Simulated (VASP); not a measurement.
Wanted: the native input for a VASP 6.6.1 run.

| Property | Result |
| --- | --- |
| Task | single point |
| Functional | r2SCAN |
| Potentials or basis | VASP PAW PBE potentials, release 64 (Ga_d, N) |
| Cutoff | 520 eV |
| k mesh | 10 × 10 × 10 |
| Occupations | gaussian, width 0.2 eV |
| Spin | no spin polarisation |
| Dipole correction | no |
| Further INCAR settings | ALGO = Normal; EDIFF = 1e-07; NBANDS = 16 |

The system is GaN.

```
Ga N
1.0
     0.00000    2.25350    2.25350
     2.25350    0.00000    2.25350
     2.25350    2.25350    0.00000
Ga N
1 1
Direct
  0.96157 0.96157 0.96157
  0.75000 0.75000 0.75000
```

This cell differs from its parent crystal: all Ga atoms moved +0.300 Å, as atom 1 towards its neighbour atom 2 (N) at 1.952 Å.

The input as run:

POSCAR

```
GaN
1.0
    0.0000000000      2.2535006075      2.2535006075
    2.2535006075      0.0000000000      2.2535006075
    2.2535006075      2.2535006075      0.0000000000
Ga N
1 1
Direct
   -0.0384302272     -0.0384302272     -0.0384302272
    0.7500000000      0.7500000000      0.7500000000
```

INCAR.step1

```
SYSTEM = GaN
  PREC = Accurate
  ENCUT = 520
  ISMEAR = 0
  SIGMA = 0.2
  LREAL = .FALSE.
  LASPH = .TRUE.
  NELM = 80
  NBANDS = 16
  GGA = PE
  ALGO = Normal
  EDIFF = 1E-4
  LWAVE = .TRUE.
  LCHARG = .FALSE.
```

INCAR.step2

```
SYSTEM = GaN
  PREC = Accurate
  ENCUT = 520
  EDIFF = 1E-7
  ISMEAR = 0
  SIGMA = 0.2
  LREAL = .FALSE.
  LASPH = .TRUE.
  NELM = 80
  ALGO = Normal
  ISIF = 2
  LWAVE = .FALSE.
  LCHARG = .FALSE.
  METAGGA = R2SCAN
  LMIXTAU = .TRUE.
  NBANDS = 16
  ISTART = 1
```

KPOINTS

```
regular mesh
0
G
  10 10 10
  0 0 0
```

Potentials or basis: VASP PAW PBE potentials, release 64 (Ga_d, N).

Launch:

```console
$ cat potpaw_PBE.64/Ga_d/POTCAR potpaw_PBE.64/N/POTCAR > POTCAR
$ cp INCAR.step1 INCAR
$ mpirun -np 1 vasp_std > vasp.out
$ cp INCAR.step2 INCAR
$ mpirun -np 1 vasp_std > vasp.out
```

Results of the run:

| Quantity | Value |
| --- | --- |
| Pressure | 14.7 GPa |
| Largest force | 7.997 eV/Å |
| Band gap on the k mesh | 1.87 eV |

Caveat: the cell differs from its parent crystal (all Ga atoms moved +0.300 Å, as atom 1 towards its neighbour atom 2 (N) at 1.952 Å); the cell stands under pressure; the PAW data sets were made with another functional, which shifts forces and pressure a little.

Run time: 2.5 min on 1 thread of Intel Xeon 8259CL, on a shared host, peak memory 0.18 GiB.
